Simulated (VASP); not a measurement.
# Mn2CuN2 (C2/m) in VASP: single point with PBE

Aim: the single point of Mn2CuN2 with PBE.

Program: VASP 6.6.1. These are calculated values, not measurements. Logs are shortened: lines on timing, memory, paths and dates and some standing lists are left out, and cuts for length are marked.

**1. The cell of the first run**

The structure is monoclinic, space group C2/m (No. 12). The conventional cell has a = 5.596 Å, b = 3.216 Å, c = 6.371 Å, α = 90.00°, β = 107.16°, γ = 90.00°. Within 2.6 Å of Mn (site symmetry m) lie 4 N at 1.88 to 2.00 Å and 3 Mn at 2.53 Å. Cu (site symmetry 2/m) has 2 N at 1.90 Å within 2.5 Å. Within 2.5 Å of N (site symmetry m) lie 4 Mn at 1.88 to 2.00 Å and 1 Cu at 1.90 Å.

**2. Single point, PBE**

Input file INCAR:

```
ALGO = Normal ; EDIFF = 1E-7
ENCUT = 520 ; GGA = PE
ISIF = 2 ; ISMEAR = 0
LASPH = True ; LCHARG = False
LREAL = False ; LWAVE = False
NBANDS = 32 ; NELM = 100
PREC = Accurate ; SIGMA = 0.1
```

Input file KPOINTS:

```
k-points
0
Gamma
  14 14 6
```

Input file POSCAR:

```
Mn2CuN2
1.0
    2.7980748418     -1.6077516851      0.0000000000
    2.7980748418      1.6077516851      0.0000000000
   -1.8803567843      0.0000000000      6.0876368741
Mn Cu N
2 1 2
Direct
    0.7135595000      0.7135595000      0.1403910000
    0.2864405000      0.2864405000      0.8596090000
    0.5000000000      0.5000000000      0.5000000000
    0.6030625000      0.6030625000      0.8122620000
    0.3969375000      0.3969375000      0.1877380000
```

Potentials or basis: VASP PAW PBE potentials, release 64 (Mn_pv, Cu, N).

Run with:

```console
cat potpaw_PBE.64/Mn_pv/POTCAR potpaw_PBE.64/Cu/POTCAR potpaw_PBE.64/N/POTCAR > POTCAR
mpirun -np 1 vasp_std > vasp.out
```

OUTCAR:

```text
EDIFF = 1E-7
   ENCUT = 520
   GGA = PE
   ISIF = 2
   ISMEAR = 0
   LASPH = True
   LREAL = False
   NELM = 100
   PREC = Accurate

 ion  position               nearest neighbor table
   1  0.714  0.714  0.140-   5 1.88   5 1.88   5 1.88   4 2.00   2 2.53   2 2.53   2 2.53   3 2.87
                             3 2.87   3 2.88
   2  0.286  0.286  0.860-   4 1.88   4 1.88   4 1.88   5 2.00   1 2.53   1 2.53   1 2.53   3 2.87
                             3 2.87   3 2.88
   3  0.500  0.500  0.500-   4 1.90   5 1.90   2 2.87   2 2.87   1 2.87   1 2.87   1 2.88   2 2.88

   4  0.603  0.603  0.812-   2 1.88   2 1.88   2 1.88   3 1.90   1 2.00
   5  0.397  0.397  0.188-   1 1.88   1 1.88   1 1.88   3 1.90   2 2.00

  LATTYP: Found a base centered monoclinic cell.
 ALAT       =     5.5961496836
 B/A-ratio  =     0.5745920949
 C/A-ratio  =     1.1385373826
 COS(beta)  =    -0.2951233991

  Lattice vectors:

 A1 = (   2.7980748418,  -1.6077516851,   0.0000000000)
 A2 = (   2.7980748418,   1.6077516851,   0.0000000000)
 A3 = (  -1.8803567843,   0.0000000000,   6.0876368741)

Analysis of symmetry for initial positions (statically):
=====================================================================
 Subroutine PRICEL returns:
 Original cell was already a primitive cell.

 Routine SETGRP: Setting up the symmetry group for a
 base centered monoclinic supercell.

 Subroutine GETGRP returns: Found  4 space group operations
 (whereof  4 operations were pure point group operations)
 out of a pool of  4 trial point group operations.

The static configuration has the point symmetry C_2h.

Analysis of symmetry for dynamics (positions and initial velocities):
=====================================================================
 Subroutine PRICEL returns:
 Original cell was already a primitive cell.

 Routine SETGRP: Setting up the symmetry group for a
 base centered monoclinic supercell.

 Subroutine GETGRP returns: Found  4 space group operations
 (whereof  4 operations were pure point group operations)
 out of a pool of  4 trial point group operations.

The dynamic configuration has the point symmetry C_2h.

 Subroutine INISYM returns: Found  4 space group operations
 (whereof  4 operations are pure point group operations),
 and found     1 'primitive' translations

----------------------------------------------------------------------------------------

                                     Primitive cell

  volume of cell :      54.7718

  direct lattice vectors                    reciprocal lattice vectors
     2.798074842 -1.607751685  0.000000000     0.178694291 -0.310993299  0.055195313
     2.798074842  1.607751685  0.000000000     0.178694291  0.310993299  0.055195313
    -1.880356784  0.000000000  6.087636874     0.000000000  0.000000000  0.164267354

  length of vectors
     3.227086658  3.227086658  6.371425613     0.362898063  0.362898063  0.164267354

  position of ions in fractional coordinates (direct lattice)
     0.713559500  0.713559500  0.140391000
     0.286440500  0.286440500  0.859609000
     0.500000000  0.500000000  0.500000000
     0.603062500  0.603062500  0.812262000
     0.396937500  0.396937500  0.187738000

  ion indices of the primitive-cell ions
   primitive index   ion index
                 1           1
                 2           2
                 3           3
                 4           4
                 5           5

----------------------------------------------------------------------------------------

 KPOINTS: k-points

Automatic generation of k-mesh.
 Grid dimensions read from file:
 generate k-points for:   14   14    6

 Generating k-lattice:

  Cartesian coordinates                     Fractional coordinates (reciprocal lattice)
     0.012763878 -0.022213807  0.003942522     0.071428571  0.000000000 -0.000000000
     0.012763878  0.022213807  0.003942522     0.000000000  0.071428571 -0.000000000
     0.000000000  0.000000000  0.027377892     0.000000000  0.000000000  0.166666667

  Length of vectors
     0.025921290  0.025921290  0.027377892

  Shift w.r.t. Gamma in fractional coordinates (k-lattice)
     0.000000000  0.000000000  0.000000000

 Subroutine IBZKPT returns following result:
 ===========================================

 Found    324 irreducible k-points:

 Following reciprocal coordinates:
            Coordinates               Weight
  0.000000  0.000000  0.000000      1.000000
  0.071429 -0.000000 -0.000000      4.000000
  0.142857  0.000000 -0.000000      4.000000
  0.214286  0.000000  0.000000      4.000000
  0.285714 -0.000000 -0.000000      4.000000
  0.357143  0.000000 -0.000000      4.000000
[... 16 lines left out ...]
  0.214286  0.142857 -0.000000      4.000000
  0.285714  0.142857  0.000000      4.000000
 [... further k-points ...]
   k-points           NKPTS =    324   k-points in BZ     NKDIM =    324   number of bands    NBANDS=     32
   number of dos      NEDOS =    301   number of ions     NIONS =      5
   total plane-waves  NPLWV =  27648
   dimension x,y,z NGX =    24 NGY =   24 NGZ =   48
   dimension x,y,z NGXF=    48 NGYF=   48 NGZF=   96
   ions per type =               2   1   2
   NGX,Y,Z   is equivalent  to a cutoff of  12.36, 12.36, 12.52 a.u.
   NGXF,Y,Z  is equivalent  to a cutoff of  24.73, 24.73, 25.05 a.u.
 SYSTEM =  unknown system
   PREC   = accura    normal or accurate (medium, high low for compatibility)
   ISTART =      0    job   : 0-new  1-cont  2-samecut
   ICHARG =      2    charge: 1-file 2-atom 10-const
   ISPIN  =      1    spin polarized calculation?
   LNONCOLLINEAR =      F non collinear calculations
   LSORBIT =      F    spin-orbit coupling
   LASPH  =      T    aspherical Exc in radial PAW
   ENCUT  =  520.0 eV  38.22 Ry    6.18 a.u.   6.00  6.00 11.85*2*pi/ulx,y,z
   NELM   =    100;   NELMIN=  2; NELMDL= -5     # of ELM steps
   EDIFF  = 0.1E-06   stopping-criterion for ELM
   LREAL  =      F    real-space projection
   EDIFFG = 0.1E-05   stopping-criterion for IOM
   NSW    =      0    number of steps for IOM
   IBRION =     -1    ionic relax: 0-MD 1-quasi-New 2-CG
   NFREE  =      0    steps in history (QN), initial steepest desc. (CG)
   ISIF   =      2    stress and relaxation
   ISYM   =      2    0-nonsym 1-usesym 2-fastsym
   POTIM  = 0.5000    time-step for ionic-motion
   TEBEG  =    0.0;   TEEND  =   0.0 temperature during run
   PSTRESS=    0.0 pullay stress
   NELECT =      47.0000    total number of electrons
   NUPDOWN=      -1.0000    fix difference up-down
   EMIN   =  10.00;   EMAX   =-10.00  energy-range for DOS
   EFERMI =   0.00;   METHOD = LEGACY
   ISMEAR =     0;   SIGMA  =   0.10  broadening in eV -4-tet -1-fermi 0-gaus
   EFERMI_NEDOS =   21; number of points for ismear=-14 and -15
   IALGO  =     38    algorithm
   IMIX   =      4    mixing-type and parameters
     AMIX     =   0.40;   BMIX     =  1.00
     AMIX_MAG =   1.60;   BMIX_MAG =  1.00
  volume/ion in A,a.u.               =      10.95        73.92
  Fermi-wavevector in a.u.,A,eV,Ry     =   1.555685  2.939819 32.928235  2.420157
  Thomas-Fermi vector in A             =   2.659591
   LORBIT       =      0    0 simple, 1 ext, 2 COOP (PROOUT), +10 PAW based schemes
   GGA     = PE    functional components
   LHFCALC =     F    Hartree Fock is set to
   AEXX    =    0.0000 exact exchange contribution
   IVDW    =     0    specifies the selected vdW correction
   LEPSILON=     F    determine dielectric tensor
   LRPA    =     F    only Hartree local field effects (RPA)
 non-spin polarized calculation
 Gauss-broadening in eV      SIGMA  =   0.10
  energy-cutoff  :      520.00
  volume of cell :       54.77
 maximum number of plane-waves:      1494
   NGX = 13   NGY = 13   NGZ = 23

 number of electron      46.9999985 magnetization

 Free energy of the ion-electron system (eV)
  ---------------------------------------------------
  ext. energy  EPLUGINS =         0.00000000
  ---------------------------------------------------
  free energy    TOTEN  =       -38.46763333 eV

  energy without entropy =      -38.41190850  energy(sigma->0) =      -38.43977092

 E-fermi :   7.4906     XC(G=0): -12.0938

 val. band max:        7.4905486884   @ k =  -0.2857   0.0714   0.3333
 cond. band min:       7.4907612905   @ k =  -0.2857   0.2857   0.3333
 fundamental gap:      0.0002126021
 Fermi energy:         7.4906095057

 k-point     1 :       0.0000    0.0000    0.0000
  band No.  band energies     occupation
      1     -41.1847      2.00000
      2     -41.1809      2.00000
      3     -41.0792      2.00000
      4     -41.0762      2.00000
      5     -40.9927      2.00000
      6     -40.7838      2.00000
[... 24 lines left out ...]
     31      13.1027      0.00000
     32      13.5506      0.00000

 k-point     2 :       0.0714   -0.0000   -0.0000
  band No.  band energies     occupation
      1     -41.1870      2.00000
      2     -41.1838      2.00000
      3     -41.0863      2.00000
      4     -41.0779      2.00000
      5     -40.9845      2.00000
      6     -40.7844      2.00000
[... 24 lines left out ...]
     31      13.1920      0.00000
     32      13.6356      0.00000

 k-point     3 :       0.1429    0.0000   -0.0000
  band No.  band energies     occupation
      1     -41.1954      2.00000
      2     -41.1897      2.00000
      3     -41.1069      2.00000
      4     -41.0773      2.00000
      5     -40.9660      2.00000
      6     -40.7864      2.00000
[... 24 lines left out ...]
     31      13.2815      0.00000
     32      14.0265      0.00000

 k-point     4 :       0.2143    0.0000    0.0000
  band No.  band energies     occupation
      1     -41.2089      2.00000
      2     -41.1965      2.00000
      3     -41.1310      2.00000
      4     -41.0764      2.00000
      5     -40.9442      2.00000
      6     -40.7903      2.00000
[... 654 lines left out ...]
     31      13.1856      0.00000
     32      14.0854      0.00000

 k-point    23 :       0.2143    0.1429   -0.0000
  band No.  band energies     occupation
      1     -41.2043      2.00000
      2     -41.1928      2.00000
      3     -41.1243      2.00000
      4     -41.0752      2.00000
      5     -40.9517      2.00000
      6     -40.7888      2.00000
[... 24 lines left out ...]
     31      13.2734      0.00000
     32      14.4536      0.00000

 k-point    24 :       0.2857    0.1429    0.0000
  band No.  band energies     occupation
      1     -41.2125      2.00000
      2     -41.2031      2.00000
      3     -41.1423      2.00000
      4     -41.0761      2.00000
      5     -40.9331      2.00000
      6     -40.7931      2.00000
[... 24 lines left out ...]
     31      13.4738      0.00000
     32      15.0574      0.00000

 [... further k-points ...]

------------------------ aborting loop because EDIFF is reached ----------------------------------------

  FORCE on cell =-STRESS in cart. coord.  units (eV):
  Direction    XX          YY          ZZ          XY          YZ          ZX
  --------------------------------------------------------------------------------------
  -------------------------------------------------------------------------------------
  Total       -2.2792672     -2.3042799     -0.3744999      0.0000000      0.0000000      0.0025240
  in kB      -66.6728153    -67.4044818    -10.9548191      0.0000000      0.0000000      0.0738320
  external PRESSURE =     -48.3440388 kB  Pullay stress =       0.0000000 kB

 VOLUME and BASIS-vectors are now :
 -----------------------------------------------------------------------------
  energy-cutoff  :      520.00
  volume of cell :       54.77
      direct lattice vectors                 reciprocal lattice vectors
     2.798074842 -1.607751685  0.000000000     0.178694291 -0.310993299  0.055195313
     2.798074842  1.607751685  0.000000000     0.178694291  0.310993299  0.055195313
    -1.880356784  0.000000000  6.087636874     0.000000000  0.000000000  0.164267354

 POSITION                                       TOTAL-FORCE (eV/Angst)
 -----------------------------------------------------------------------------------
      3.72920      0.00000      0.85465         0.027619     -0.000000     -0.492468
     -0.01341      0.00000      5.23299        -0.027619     -0.000000      0.492468
      1.85790      0.00000      3.04382        -0.000000      0.000000     -0.000000
      1.84749      0.00000      4.94476         0.012767     -0.000000     -0.217782
      1.86831      0.00000      1.14288        -0.012767     -0.000000      0.217782
 -----------------------------------------------------------------------------------
    total drift:                                0.000000      0.000000      0.000000

  FREE ENERGIE OF THE ION-ELECTRON SYSTEM (eV)
  ---------------------------------------------------
  free  energy   TOTEN  =       -38.4676333315 eV

  energy  without entropy=      -38.4119085007  energy(sigma->0) =      -38.43977092
```

It took 6.9 min on 1 thread of Intel Xeon Platinum 8259CL at 2.50GHz (Skylake/Cascade Lake), shared host; peak memory 0.58 GiB.

What came out:

```yaml
Free_energy: -38.4676 eV
Pressure: -4.8 GPa
Largest_force: 0.493 eV/Å
Band_gap_on_the_k_mesh: zero (an odd number of electrons rules out a gap without spin polarisation)
```

Forces on the atoms (eV/Å):
```
Mn   0.028  0.000 -0.492
Mn  -0.028  0.000  0.492
Cu   0.000  0.000  0.000
N    0.013  0.000 -0.218
N   -0.013  0.000  0.218
```

Caveat: the cell stands under tension; the run has no spin polarisation. With open d or f shells a metallic result of PBE can be an artefact of self-interaction; +U or a hybrid may open a gap.
